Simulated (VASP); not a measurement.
Input of a VASP 6.6.1 run:

INCAR

```
PREC = Accurate ; ENCUT = 600
EDIFF = 1E-7 ; ISMEAR = 0
SIGMA = 0.05 ; LREAL = F
LASPH = T ; NELM = 150
ALGO = Normal ; ISIF = 4
LWAVE = F ; LCHARG = F
ISPIN = 2 ; MAGMOM = 0 3.72 0
LORBIT = 11 ; LMAXMIX = 6
GGA = PE ; IBRION = 2
NSW = 60 ; EDIFFG = -0.04
```

Contents of KPOINTS:

```
Automatic mesh
0
Gamma
  6 6 4
```

POSCAR

```
AcMnSi
1.0
    4.3260337940     -0.0000000001      0.0000000000
   -2.1630168969      3.7464551632      0.0000000000
    0.0000000000      0.0000000000      4.6589523814
Ac Mn Si
1 1 1
Direct
    0.0000000000      0.0000000000      0.0000000000
    0.6666666667      0.3333333333      0.5000000000
    0.3333333333      0.6666666667      0.5000000000
```

Potentials or basis: VASP PAW PBE potentials, release 64 (Ac, Mn_pv, Si).

The run is started by

```sh
$ cat potpaw_PBE.64/Ac/POTCAR potpaw_PBE.64/Mn_pv/POTCAR potpaw_PBE.64/Si/POTCAR > POTCAR
$ mpirun -np 1 vasp_std > vasp.out
```

**Question.** What does it give for the site moments?

**Answer.** Ac -0.04; Mn +3.49; Si -0.04 μB.

**Question.** Estimate the net moment.

**Answer.** 3.53 μB per cell.

The path:
| step | energy change (eV) | largest force (eV/Å) | pressure (GPa) | volume (Å³) |
| --- | --- | --- | --- | --- |
| 1 | 0.0000 | 0.0000 | -0.74 | 75.51 |
| 2 | -0.0066 | 0.0000 | -0.93 | 75.51 |
| 3 | -0.0077 | 0.0000 | -1.04 | 75.51 |

Time and hardware: the PBE cell relaxation behind this (3 atoms in its input) took 97 s (wall time) on one MPI rank of Intel Xeon 6975P-C (Granite Rapids). The host was shared, so the time is rough.
